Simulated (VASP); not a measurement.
Set up this calculation in VASP 6.6.1, as the native input.

| Item | Value |
| --- | --- |
| Task | single point |
| Functional | r2SCAN |
| Potentials or basis | VASP PAW PBE potentials, release 64 (Si, W_sv) |
| Cutoff | 520 eV |
| k mesh | 18 × 18 × 18 |
| Occupations | fermi-dirac, width 0.15 eV |
| Spin | no spin polarisation |
| Dipole correction | no |
| Further INCAR settings | ALGO = Normal; EDIFF = 1e-06; NBANDS = 18 |

Crystal: Si2W.

```
Si W
1.0
    -1.60570    1.60570    3.90328
     1.60570   -1.60570    3.90328
     1.60570    1.60570   -3.90328
Si W
2 1
Direct
  0.33478 0.33478 0.00000
  0.66522 0.66522 0.00000
  0.00000 0.00000 0.00000
```

One way to write it, as run:

POSCAR

```
Si2W
1.0
   -1.6056954198      1.6056954198      3.9032849191
    1.6056954198     -1.6056954198      3.9032849191
    1.6056954198      1.6056954198     -3.9032849191
Si W
2 1
Direct
    0.3347816326      0.3347816326      0.0000000000
    0.6652183674      0.6652183674      0.0000000000
    0.0000000000      0.0000000000      0.0000000000
```

INCAR.step1

```
  ALGO = Normal
  EDIFF = 1E-4
  ENCUT = 520
  GGA = PE
  ISMEAR = -1
  LASPH = T
  LCHARG = F
  LREAL = F
  LWAVE = T
  NBANDS = 18
  NELM = 80
  PREC = Accurate
  SIGMA = 0.15
```

INCAR.step2

```
  ALGO = Normal
  EDIFF = 1E-6
  ENCUT = 520
  ISIF = 2
  ISMEAR = -1
  ISTART = 1
  LASPH = T
  LCHARG = T
  LELF = T
  LMIXTAU = T
  LREAL = F
  LVHAR = T
  LWAVE = F
  METAGGA = R2SCAN
  NBANDS = 18
  NELM = 80
  PREC = Accurate
  SIGMA = 0.15
```

KPOINTS

```
k-points
0
Gamma
  18 18 18
```

Potentials or basis: VASP PAW PBE potentials, release 64 (Si, W_sv).

Run with:

```bash
$ cat potpaw_PBE.64/Si/POTCAR potpaw_PBE.64/W_sv/POTCAR > POTCAR
$ cp INCAR.step1 INCAR
$ mpirun -np 1 vasp_std > vasp.out
$ cp INCAR.step2 INCAR
$ mpirun -np 1 vasp_std > vasp.out
```

It gave:

```json
{
  "Pressure": "0.3 GPa",
  "Largest force": "0.009 eV/Å",
  "Band gap on the k mesh": "zero (bands 11 and 12 overlap by 1.30 eV)"
}
```

Caveat: the PAW data sets were made with another functional, which shifts forces and pressure a little; spin-orbit coupling is left out, which moves the levels of the heavy elements.

Wall time 44 min on 1 thread of AMD EPYC 7R43 64-Core Processor (Zen 3), with other jobs on the host, peak memory 0.43 GiB.
